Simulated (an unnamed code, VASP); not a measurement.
**One calculation of CuNiAu, two programs**

Contents of INCAR:

```
SYSTEM = CuNiAu
PREC = Accurate
ENCUT = 600
EDIFF = 1E-6
ISMEAR = 0
SIGMA = 0.1
LREAL = .False.
LASPH = .True.
NELM = 120
ALGO = Normal
ISIF = 2
LWAVE = .False.
LCHARG = .True.
GGA = RE
LELF = .True.
LVHAR = .True.
NBANDS = 23
GGA_COMPAT = .False.
```

Contents of KPOINTS:

```
regular mesh
0
Gamma
  6 6 2
  0 0 0
```

POSCAR

```
CuNiAu
1.0
    2.7458229106      0.0000000000      0.0000000000
   -1.3729114553      2.3779523948      0.0000000000
    0.0000000000      0.0000000000      6.3409791168
Cu Ni Au
1 1 1
Direct
    0.0000000000      0.0000000000      0.3509230000
    0.6666666667      0.3333333333      0.6512210000
    0.3333333333      0.6666666667      0.9978560000
```

Input for the unnamed code:

```yaml
crystal:
  lattice:
    - [2.7458229106, 0.0, 0.0]
    - [-1.3729114553, 2.3779523948, 0.0]
    - [0.0, 0.0, 6.3409791168]
  atoms:
    - { symbol: Cu, position: [0.0, 0.0, 0.350923] }
    - { symbol: Ni, position: [0.6666666667, 0.3333333333, 0.651221] }
    - { symbol: Au, position: [0.3333333333, 0.6666666667, 0.997856] }
basis:
  ecutwfc: 420
kpoints:
  mp_grid: { grid: [6, 6, 2] }
hamiltonian:
  xc: revpbe
scf:
  occupations: { method: gaussian }
output:
  forces: true
  stress: true
  eigenvalues: true
```

Alike in both runs: task single point; functional revPBE; k mesh 6 × 6 × 2; no spin polarisation.

|  | VASP | unnamed code |
| --- | --- | --- |
| version | VASP 6.6.1 | unnamed code |
| potentials or method | VASP PAW PBE potentials, release 64 (Cu, Ni, Au), cutoff 600 eV | scalar-relativistic, plane waves, PAW |
| occupations | gaussian, width 0.1 eV | gaussian |
| valence electrons in the cell | 32 | 56 |

The unnamed code gave:

```
gap on the k mesh at the Fermi level (eV)                     : none
pressure (GPa)                                                : 3.8
traceless stress, the component that is largest in VASP (GPa) : 1.83
rms of the force components (eV/Å)                            : 0.019
```

Question: Which values does VASP return?

Answer: gap on the k mesh at the Fermi level (eV): none; pressure (GPa): 3.8; traceless stress, the component that is largest in VASP (GPa): 1.83; rms of the force components (eV/Å): 0.025.

VASP's potentials were made for PBE, not for revPBE. Atom by atom the forces differ by 0.007 eV/Å (rms over components). A gap of «none» marks a metal or a gap that the smearing closes. VASP's potentials hold 32 valence electrons a cell and the unnamed code's 56, so a difference there can come from the potentials and not from the codes.

The k mesh is coarse, so the values compare programs but aren't converged. Neither program's run includes spin-orbit coupling.

Time and hardware:

|  | unnamed code | VASP |
| --- | --- | --- |
| wall time | 1.3 s | not given |
| run on | 1 thread | 1 core |
| processor | not recorded | Intel Xeon 8259CL |
| launch command | `dft run input.yaml --threads 1 --pin off --max-ram 1331MiB --backend cpu --events-out ev --progress --plain --runs-dir out` | `mpirun -np 1 vasp_std > vasp.out` |

Each run was timed once on a host shared with other jobs, which can slow it. A run may also have computed things that aren't shown. The unnamed code was a development build.
